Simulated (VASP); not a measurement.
DyGaH4:

```xyz
6
Lattice="0.0000 3.1283 3.1283 3.1283 0.0000 3.1283 3.1283 3.1283 0.0000" Properties=species:S:1:pos:R:3 pbc="T T T"
Dy    4.6924    4.6924    4.6924
Ga    3.1283    3.1283    3.1283
H     0.7505    2.3777    2.3777
H     2.3777    0.7505    2.3777
H     0.7505    0.7505    0.7505
H     2.3777    2.3777    0.7505
```

The cell was generated, and may not be a known phase.

```yaml
Program: VASP 6.6.1
Task: relaxation of cell and atoms
Functional: PBE
Potentials_or_basis: VASP PAW PBE potentials, release 64 (Dy, Ga_d, H)
Cutoff: 600 eV
k_mesh: 6 × 6 × 6
Occupations: gaussian, width 0.1 eV
Spin: no spin polarisation
```

At the start: pressure -4.3 GPa; volume 10.20 Å³/atom.

Q: How do energy, volume and symmetry change on relaxing?

A: Over 5 steps the energy falls by 10.6 meV/atom and the volume is 9.48 Å³/atom (-7.1 %); space group F-43m (No. 216, to 0.1 Å) before and after.

The path:
```tsv
step	energy change (eV)	largest force (eV/Å)	pressure (GPa)	volume (Å³)
1	0.0000	0.0493	-4.31	61.23
2	-0.0496	0.0406	-1.92	58.83
3	-0.0608	0.0360	-0.95	57.70
4	-0.0564	0.0255	1.78	55.49
5	-0.0635	0.0323	0.05	56.89
```

Final structure:
```yaml
crystal:
  lattice:
    - [0.00000, 3.05263, 3.05263]
    - [3.05263, 0.00000, 3.05263]
    - [3.05263, 3.05263, 0.00000]
  atoms:
    - { symbol: Dy, position: [0.75000, 0.75000, 0.75000] }
    - { symbol: Ga, position: [0.50000, 0.50000, 0.50000] }
    - { symbol: H, position: [0.64132, 0.11956, 0.11956] }
    - { symbol: H, position: [0.11956, 0.64132, 0.11956] }
    - { symbol: H, position: [0.11956, 0.11956, 0.11956] }
    - { symbol: H, position: [0.11956, 0.11956, 0.64132] }
```

Caveat: an odd number of electrons without spin polarisation forces a metal; a magnetic or distorted state may lie lower; semilocal functionals describe open f shells poorly, which spoils levels, moments and volumes.

Run time: the PBE cell relaxation behind this (6 atoms in its input) took 12 min of wall time on one MPI rank of Intel Xeon 8481C. Command: `mpirun -np 1 vasp_std > vasp.out`. The host was shared with other jobs.
